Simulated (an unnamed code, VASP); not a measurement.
**Two plane-wave programs on YbN**

```
CELL_PARAMETERS angstrom
0.00000 2.53744 2.53744
2.53744 0.00000 2.53744
2.53744 2.53744 0.00000
ATOMIC_POSITIONS crystal
Yb 0.00000 0.00000 0.00000
N 0.25000 0.25000 0.25000
```

Change from the starting cell: volume scaled by 0.9405, PAW files.

Alike in both runs: task electric field gradients; functional PBE; k mesh 11 × 11 × 11; occupations fermi-dirac, width 0.08 eV; no spin polarisation.

```csv
,VASP,unnamed code
version,VASP 6.6.1,unnamed code
potentials or method,"VASP PAW PBE potentials, release 64 (Yb, N)","PAW with the unnamed code's default frozen-core files, scalar-relativistic"
plane-wave cutoff (eV),520,420
valence electrons in the cell,29,29
```

The unnamed code gave:

* pressure (GPa): 6.9

Q: What did VASP give for the same quantities?

A: Pressure (GPa): 7.7.

Spin-orbit coupling is off throughout.
